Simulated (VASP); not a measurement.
Hf2ZrGe3, 12 atoms in the cell. Symmetry: Cmcm, No. 63, orthorhombic system. Conventional cell: a = 11.490 Å, b = 10.000 Å, c = 3.780 Å, α = 90.00°, β = 90.00°, γ = 90.00°. Zr (site symmetry m2m) has 7 Ge at 2.77 to 2.88 Å and 2 Zr at 3.38 Å and 4 Hf at 3.48 Å within 3.6 Å. Within 3.6 Å of Hf (site symmetry m) lie 7 Ge at 2.77 to 2.88 Å and 4 Hf at 3.38 to 3.48 Å and 2 Zr at 3.48 Å. Within 3.2 Å of Ge (site symmetry m) lie 2 Ge at 2.41 Å and 4 Hf at 2.77 to 2.88 Å and 3 Zr at 2.77 to 2.88 Å. Within 3.2 Å of Ge (site symmetry m2m) lie 2 Ge at 2.41 Å and 6 Hf at 2.77 to 2.88 Å and 1 Zr at 2.85 Å. 

* Program: VASP 6.6.1
* Task: relaxation of cell and atoms
* Functional: PBE
* Potentials or basis: VASP PAW PBE potentials, release 64 (Zr_sv, Hf_pv, Ge_d)
* Cutoff: 600 eV
* k mesh: 2 × 2 × 4
* Occupations: gaussian, width 0.2 eV
* Spin: no spin polarisation
* Dipole correction: no
* Further INCAR settings: ALGO = Normal; EDIFF = 1e-06; IBRION = 2; EDIFFG = -0.08; NSW = 36; ISIF = 3

Potentials or basis: VASP PAW PBE potentials, release 64 (Zr_sv, Hf_pv, Ge_d).

Launch:

```console
$ cat potpaw_PBE.64/Zr_sv/POTCAR potpaw_PBE.64/Hf_pv/POTCAR potpaw_PBE.64/Ge_d/POTCAR > POTCAR
$ mpirun -np 1 vasp_std > vasp.out
```

Hardware: 1 thread of Intel(R) Xeon(R) 6975P-C (Granite Rapids) (shared host).

Problem. Estimate the wall time of this run.

Solution. Run time: 30 min on 1 thread of Intel(R) Xeon(R) 6975P-C (Granite Rapids) (shared host), peak memory 0.47 GiB. Counts: scf iterations 65, k points 9, ion steps 6.
